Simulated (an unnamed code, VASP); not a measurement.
# One calculation of AlCu3, two programs

```
Al Cu
1.0
     4.12567    0.00000    0.00000
     0.00000    5.06200    0.00000
     0.00000    0.00000    4.41967
Al Cu
2 6
Direct
  0.00000 0.00000 0.66414
  0.50000 0.50000 0.33586
  0.00000 0.50000 0.66840
  0.50000 0.00000 0.33160
  0.00000 0.25109 0.16369
  0.00000 0.74891 0.16369
  0.50000 0.24891 0.83631
  0.50000 0.75109 0.83631
```

Alike in both runs: task electric field gradients; functional LDA; k mesh 8 × 8 × 8; occupations fermi-dirac, width 0.15 eV; no spin polarisation.

|  | VASP | unnamed code |
| --- | --- | --- |
| version | VASP 6.6.1 | unnamed code |
| potentials or method | VASP PAW LDA potentials, release 64 (Al, Cu) | scalar-relativistic, plane waves, PAW |
| plane-wave cutoff (eV) | 520 | 420 |
| valence electrons in the cell | 72 | 120 |

The unnamed code gave:

* gap on the k mesh at the Fermi level (eV): none
* pressure (GPa): 0.0
* size of Vzz on the site where it differs most (V/Å²): 16.8

Task: Estimate VASP's values.

Result: gap on the k mesh at the Fermi level (eV): none; pressure (GPa): 0.7; size of Vzz on the site where it differs most (V/Å²): 13.5.

LDA's correlation is that of Perdew and Zunger in VASP and of Perdew and Wang (1992) in the unnamed code. A gap of «none» marks a metal or a gap that the smearing closes. VASP's potentials hold 72 valence electrons a cell and the unnamed code's 120, so a difference there can come from the potentials and not from the codes.

How long it took:

|  | VASP | unnamed code |
| --- | --- | --- |
| wall time | not given | 14 s |
| run on | 1 core | 4 threads |
| processor | Intel Xeon Platinum 8488C (Sapphire Rapids) | Intel Xeon at 2.7 GHz |
| launch command | `mpirun -np 1 vasp_std > vasp.out` | `dft run input.yaml --threads 4 --pin off --max-ram 12288MiB --backend cpu --events-out ev --progress --plain --runs-dir out` |

Each run was timed once on a shared host, so it is rough. A time includes anything else that the run computed. The unnamed code was a development build. These times show the scale of the cost.
